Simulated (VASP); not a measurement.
# Si7B (Fm-3m) in VASP: relaxation of cell and atoms with PBE

Aim: the relaxation of cell and atoms of Si7B with PBE.

Everything below comes from runs of VASP 6.6.1. Logs are shortened: lines on timing, memory, paths and dates and some standing lists are left out, and cuts for length are marked.

**1. The cell of the first run**

Symmetry: Fm-3m, No. 225, cubic system. Conventional cell: a = 7.747 Å, b = 7.747 Å, c = 7.747 Å, α = 90.00°, β = 90.00°, γ = 90.00°. Si (site symmetry m-3m) has 12 Si at 2.74 Å within 3.6 Å. Si (site symmetry mmm) has 10 Si at 2.74 Å and 2 B at 2.74 Å within 3.6 Å. Within 3.6 Å of B (site symmetry m-3m) lie 12 Si at 2.74 Å.

The cell was generated, and may not be a known phase.

**2. Relaxation of cell and atoms, PBE**

INCAR

```
  PREC = Accurate
  ENCUT = 500
  EDIFF = 1E-7
  ISMEAR = 0
  SIGMA = 0.2
  LREAL = F
  LASPH = T
  NELM = 120
  ALGO = Normal
  ISIF = 3
  LWAVE = F
  LCHARG = F
  GGA = PE
  IBRION = 2
  NSW = 36
  EDIFFG = -0.08
  GGA_COMPAT = F
  NELMIN = 4
```

KPOINTS

```
Automatic mesh
0
Gamma
  4 4 4
```

POSCAR

```
Si7B
1.0
    0.0000000000      3.8735807700      3.8735807700
    3.8735807700      0.0000000000      3.8735807700
    3.8735807700      3.8735807700      0.0000000000
Si B
7 1
Direct
    0.5000000000      0.5000000000      0.5000000000
    0.0000000000      0.0000000000      0.5000000000
    0.5000000000      0.0000000000      0.5000000000
    0.0000000000      0.5000000000      0.5000000000
    0.5000000000      0.5000000000      0.0000000000
    0.0000000000      0.5000000000      0.0000000000
    0.5000000000      0.0000000000      0.0000000000
    0.0000000000      0.0000000000      0.0000000000
```

Potentials or basis: VASP PAW PBE potentials, release 64 (Si, B).

Launch:

```console
$ cat potpaw_PBE.64/Si/POTCAR potpaw_PBE.64/B/POTCAR > POTCAR
$ mpirun -np 1 vasp_std > vasp.out
```

OUTCAR:

```text
PREC = Accurate
   ENCUT = 500
   EDIFF = 1E-7
   ISMEAR = 0
   LREAL = F
   LASPH = T
   NELM = 120
   ISIF = 3
   GGA = PE
   IBRION = 2
   NSW = 36
   EDIFFG = -0.08
   NELMIN = 4

 ion  position               nearest neighbor table
   1  0.500  0.500  0.500-   3 2.74   4 2.74   5 2.74   5 2.74   6 2.74   7 2.74   2 2.74   3 2.74
                             7 2.74   2 2.74   4 2.74   6 2.74
   2  0.000  0.000  0.500-   3 2.74   4 2.74   6 2.74   7 2.74   1 2.74   4 2.74   6 2.74   1 2.74
                             3 2.74   7 2.74
   3  0.500  0.000  0.500-   1 2.74   2 2.74   7 2.74   5 2.74   7 2.74   1 2.74   4 2.74   5 2.74
                             2 2.74   4 2.74
   4  0.000  0.500  0.500-   1 2.74   2 2.74   6 2.74   5 2.74   6 2.74   2 2.74   3 2.74   1 2.74
                             3 2.74   5 2.74
   5  0.500  0.500  0.000-   1 2.74   6 2.74   7 2.74   1 2.74   3 2.74   4 2.74   3 2.74   7 2.74
                             4 2.74   6 2.74
   6  0.000  0.500  0.000-   4 2.74   5 2.74   1 2.74   2 2.74   4 2.74   2 2.74   7 2.74   1 2.74
                             5 2.74   7 2.74
   7  0.500  0.000  0.000-   3 2.74   5 2.74   1 2.74   2 2.74   3 2.74   1 2.74   5 2.74   6 2.74
                             2 2.74   6 2.74
   8  0.000  0.000  0.000-

  LATTYP: Found a face centered cubic cell.
 ALAT       =     7.7471615400

  Lattice vectors:

 A1 = (   0.0000000000,   3.8735807700,   3.8735807700)
 A2 = (   3.8735807700,   0.0000000000,   3.8735807700)
 A3 = (   3.8735807700,   3.8735807700,   0.0000000000)

Analysis of symmetry for initial positions (statically):
=====================================================================
 Subroutine PRICEL returns:
 Original cell was already a primitive cell.

 Routine SETGRP: Setting up the symmetry group for a
 face centered cubic supercell.

 Subroutine GETGRP returns: Found 48 space group operations
 (whereof 48 operations were pure point group operations)
 out of a pool of 48 trial point group operations.

The static configuration has the point symmetry O_h .

Analysis of symmetry for dynamics (positions and initial velocities):
=====================================================================
 Subroutine PRICEL returns:
 Original cell was already a primitive cell.

 Routine SETGRP: Setting up the symmetry group for a
 face centered cubic supercell.

 Subroutine GETGRP returns: Found 48 space group operations
 (whereof 48 operations were pure point group operations)
 out of a pool of 48 trial point group operations.

The dynamic configuration has the point symmetry O_h .

 Subroutine INISYM returns: Found 48 space group operations
 (whereof 48 operations are pure point group operations),
 and found     1 'primitive' translations

----------------------------------------------------------------------------------------

                                     Primitive cell

  volume of cell :     116.2433

  direct lattice vectors                    reciprocal lattice vectors
     0.000000000  3.873580770  3.873580770    -0.129079534  0.129079534  0.129079534
     3.873580770  0.000000000  3.873580770     0.129079534 -0.129079534  0.129079534
     3.873580770  3.873580770  0.000000000     0.129079534  0.129079534 -0.129079534

  length of vectors
     5.478070460  5.478070460  5.478070460     0.223572311  0.223572311  0.223572311

  position of ions in fractional coordinates (direct lattice)
     0.500000000  0.500000000  0.500000000
     0.000000000  0.000000000  0.500000000
     0.500000000  0.000000000  0.500000000
     0.000000000  0.500000000  0.500000000
     0.500000000  0.500000000  0.000000000
     0.000000000  0.500000000  0.000000000
     0.500000000  0.000000000  0.000000000
     0.000000000  0.000000000  0.000000000
[... 95 lines left out ...]
   LEPSILON=     F    determine dielectric tensor
   LRPA    =     F    only Hartree local field effects (RPA)
 conjugate gradient relaxation of ions
 non-spin polarized calculation
 Gauss-broadening in eV      SIGMA  =   0.20
  energy-cutoff  :      500.00
  volume of cell :      116.24
 maximum number of plane-waves:      2996
   NGX = 19   NGY = 19   NGZ = 19

--------------------------------------- Ionic step        1  -------------------------------------------

 number of electron      31.0000003 magnetization

 Free energy of the ion-electron system (eV)
  ---------------------------------------------------
  ext. energy  EPLUGINS =         0.00000000
  ---------------------------------------------------
  free energy    TOTEN  =       -38.24290247 eV

  energy without entropy =      -38.10724585  energy(sigma->0) =      -38.17507416

 E-fermi :   9.3747     XC(G=0): -10.9892

 val. band max:        9.3185686758   @ k =   0.2500   0.0000   0.0000
 cond. band min:       9.3848523886   @ k =   0.5000   0.5000   0.0000
 fundamental gap:      0.0662837129
 Fermi energy:         9.3747481698

 k-point     1 :       0.0000    0.0000    0.0000
  band No.  band energies     occupation
      1      -4.8944      2.00000
      2       1.7483      2.00000
      3       1.7483      2.00000
      4       1.7483      2.00000
      5       2.2308      2.00000
      6       2.2661      2.00000
[... 173 lines left out ...]
     19      11.2987      0.00000
     20      11.5093      0.00000

------------------------ aborting loop because EDIFF is reached ----------------------------------------

  FORCE on cell =-STRESS in cart. coord.  units (eV):
  Direction    XX          YY          ZZ          XY          YZ          ZX
  --------------------------------------------------------------------------------------
  -------------------------------------------------------------------------------------
  Total       -4.8530391     -4.8530391     -4.8530391     -0.0000000     -0.0000000      0.0000000
  in kB      -66.8892814    -66.8892814    -66.8892814     -0.0000000     -0.0000000      0.0000000
  external PRESSURE =     -66.8892814 kB  Pullay stress =       0.0000000 kB

 VOLUME and BASIS-vectors are now :
 -----------------------------------------------------------------------------
  energy-cutoff  :      500.00
  volume of cell :      116.24
      direct lattice vectors                 reciprocal lattice vectors
     0.000000000  3.873580770  3.873580770    -0.129079534  0.129079534  0.129079534
     3.873580770  0.000000000  3.873580770     0.129079534 -0.129079534  0.129079534
     3.873580770  3.873580770  0.000000000     0.129079534  0.129079534 -0.129079534

 POSITION                                       TOTAL-FORCE (eV/Angst)
 -----------------------------------------------------------------------------------
      3.87358      3.87358      3.87358        -0.000000     -0.000000     -0.000000
      1.93679      1.93679      0.00000        -0.000000     -0.000000      0.000000
      1.93679      3.87358      1.93679        -0.000000     -0.000000     -0.000000
      3.87358      1.93679      1.93679        -0.000000     -0.000000     -0.000000
      1.93679      1.93679      3.87358        -0.000000     -0.000000     -0.000000
      1.93679      0.00000      1.93679        -0.000000      0.000000     -0.000000
      0.00000      1.93679      1.93679         0.000000     -0.000000     -0.000000
      0.00000      0.00000      0.00000         0.000000      0.000000      0.000000
 -----------------------------------------------------------------------------------
    total drift:                                0.000000      0.000000      0.000000

  FREE ENERGIE OF THE ION-ELECTRON SYSTEM (eV)
  ---------------------------------------------------
  free  energy   TOTEN  =       -38.2429024688 eV

  energy  without entropy=      -38.1072458485  energy(sigma->0) =      -38.17507416

--------------------------------------- Ionic step        2  -------------------------------------------

 number of electron      30.9999997 magnetization

 Free energy of the ion-electron system (eV)
  ---------------------------------------------------
  ext. energy  EPLUGINS =         0.00000000
  ---------------------------------------------------
  free energy    TOTEN  =       -38.46406318 eV

  energy without entropy =      -38.35304361  energy(sigma->0) =      -38.40855340

 E-fermi :  10.5251     XC(G=0): -11.3480

 val. band max:       10.3881610230   @ k =   0.2500   0.0000   0.0000
 cond. band min:      10.5284594177   @ k =   0.5000   0.2500   0.0000
 fundamental gap:      0.1402983947
 Fermi energy:        10.5251001769

 k-point     1 :       0.0000    0.0000    0.0000
  band No.  band energies     occupation
      1      -4.5726      2.00000
      2       2.6643      2.00000
      3       2.6643      2.00000
      4       2.6643      2.00000
      5       2.8284      2.00000
      6       3.1187      2.00000
[... 173 lines left out ...]
     19      12.4691      0.00000
     20      12.7442      0.00000

------------------------ aborting loop because EDIFF is reached ----------------------------------------

  FORCE on cell =-STRESS in cart. coord.  units (eV):
  Direction    XX          YY          ZZ          XY          YZ          ZX
  --------------------------------------------------------------------------------------
  -------------------------------------------------------------------------------------
  Total        0.1155926      0.1155926      0.1155926      0.0000000      0.0000000     -0.0000000
  in kB        1.7416921      1.7416921      1.7416921      0.0000000      0.0000000     -0.0000000
  external PRESSURE =       1.7416921 kB  Pullay stress =       0.0000000 kB

 VOLUME and BASIS-vectors are now :
 -----------------------------------------------------------------------------
  energy-cutoff  :      500.00
  volume of cell :      106.33
      direct lattice vectors                 reciprocal lattice vectors
    -0.000000000  3.760218740  3.760218740    -0.132970988  0.132970988  0.132970988
     3.760218740 -0.000000000  3.760218740     0.132970988 -0.132970988  0.132970988
     3.760218740  3.760218740  0.000000000     0.132970988  0.132970988 -0.132970988

 POSITION                                       TOTAL-FORCE (eV/Angst)
 -----------------------------------------------------------------------------------
      3.76022      3.76022      3.76022        -0.000000     -0.000000     -0.000000
      1.88011      1.88011      0.00000        -0.000000      0.000000     -0.000000
      5.64033      3.76022      5.64033         0.000000     -0.000000      0.000000
      3.76022      1.88011      1.88011        -0.000000     -0.000000      0.000000
      1.88011      1.88011      3.76022         0.000000     -0.000000     -0.000000
      1.88011     -0.00000      1.88011        -0.000000     -0.000000     -0.000000
     -0.00000      1.88011      1.88011         0.000000     -0.000000      0.000000
     -0.00000      3.76022      3.76022         0.000000      0.000000      0.000000
 -----------------------------------------------------------------------------------
    total drift:                               -0.000000      0.000000      0.000000

  FREE ENERGIE OF THE ION-ELECTRON SYSTEM (eV)
  ---------------------------------------------------
  free  energy   TOTEN  =       -38.4640631836 eV

  energy  without entropy=      -38.3530436088  energy(sigma->0) =      -38.40855340

 reached required accuracy - stopping structural energy minimisation
```

Run time: 45 s. Hardware: 1 thread of Intel Xeon (Emerald Rapids), shared host; peak memory 0.23 GiB.

What came out:

```
Free energy                           : -38.4641 eV
Relaxed volume                        : 13.29 Å³/atom
Relaxed cell                          : a = 5.318 Å, b = 5.318 Å, c = 5.318 Å, α = 60.00°, β = 60.00°, γ = 60.00°
Space group after relaxing (to 0.1 Å) : Fm-3m (No. 225)
Energy gained by relaxing             : 27.6 meV/atom
Ionic steps                           : 2
Pressure after relaxing               : 0.2 GPa
Band gap on the k mesh                : zero (an odd number of electrons rules out a gap without spin polarisation)
```

The path:
| step | energy change (eV) | largest force (eV/Å) | pressure (GPa) | volume (Å³) |
| --- | --- | --- | --- | --- |
| 1 | 0.0000 | 0.0000 | -6.69 | 116.24 |
| 2 | -0.2212 | 0.0000 | 0.17 | 106.33 |

Final structure:
```
Si B
1.0
     0.00000    3.76022    3.76022
     3.76022    0.00000    3.76022
     3.76022    3.76022    0.00000
Si B
7 1
Direct
  0.50000 0.50000 0.50000
  0.00000 0.00000 0.50000
  0.50000 0.00000 0.50000
  0.00000 0.50000 0.50000
  0.50000 0.50000 0.00000
  0.00000 0.50000 0.00000
  0.50000 0.00000 0.00000
  0.00000 0.00000 0.00000
```

Levels at points of the mesh, in eV from the Fermi level:
```tsv
k point	band 11	band 12	band 13	band 14	band 15	band 16	band 17	band 18	band 19	band 20
(0.00, 0.00, 0.00)	-5.59	-5.59	-4.51	-4.43	-4.43	2.86	2.86	2.86	3.49	3.49
(0.50, 0.00, 0.00)	-3.36	-3.32	-3.21	-3.21	1.10	1.17	1.24	1.38	1.38	1.61
(0.50, 0.50, 0.00)	-2.48	-2.43	-1.91	-1.48	-1.12	-0.94	-0.69	-0.69	0.21	0.23
```

Caveat: the highest band is partly filled, so the run has too few bands; an odd number of electrons without spin polarisation forces a metal; a magnetic or distorted state may lie lower.

The gap in the log of VASP goes by the Fermi energy; the results here count the filled bands.